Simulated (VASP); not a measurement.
Write the native input for VASP 6.6.1 that does the following.

```
Task                   : single point
Functional             : PBE
Potentials or basis    : VASP PAW PBE potentials, release 64 (Ag)
Cutoff                 : 500 eV
k mesh                 : 4 × 4 × 4
Occupations            : gaussian, width 0.1 eV
Spin                   : no spin polarisation
Dipole correction      : no
Further INCAR settings : ALGO = Normal; EDIFF = 1e-06; NBANDS = 12
```

The structure of Ag lies in POSCAR:

```
Ag
1.0
    0.0000000000      3.7858129126      3.7858129126
    3.7858129126      0.0000000000      3.7858129126
    3.7858129126      3.7858129126      0.0000000000
Ag
1
Direct
    0.0000000000      0.0000000000      0.0000000000
```

This cell differs from its parent crystal: atoms taken out.

These files were run (other wordings do the same):

INCAR

```
SYSTEM = Ag
PREC = Accurate
ENCUT = 500
EDIFF = 1E-6
ISMEAR = 0
SIGMA = 0.1
LREAL = .False.
LASPH = .True.
NELM = 120
ALGO = Normal
ISIF = 2
LWAVE = .False.
LCHARG = .False.
GGA = PE
NBANDS = 12
GGA_COMPAT = .False.
```

KPOINTS

```
regular mesh
0
Gamma
  4 4 4
  0 0 0
```

Potentials or basis: VASP PAW PBE potentials, release 64 (Ag).

The run is started by

```sh
$ cat potpaw_PBE.64/Ag/POTCAR > POTCAR
$ mpirun -np 1 vasp_std > vasp.out
```

It gave:

| Property | Result |
| --- | --- |
| Pressure | -0.8 GPa |
| Band gap on the k mesh | zero (an odd number of electrons rules out a gap without spin polarisation) |

Caveat: the cell differs from its parent crystal (atoms taken out); the nearest neighbours stand farther apart than a usual bond.

Wall time 17 s on 1 thread of Intel Xeon 8259CL, with other jobs on the host, peak memory 0.22 GiB.
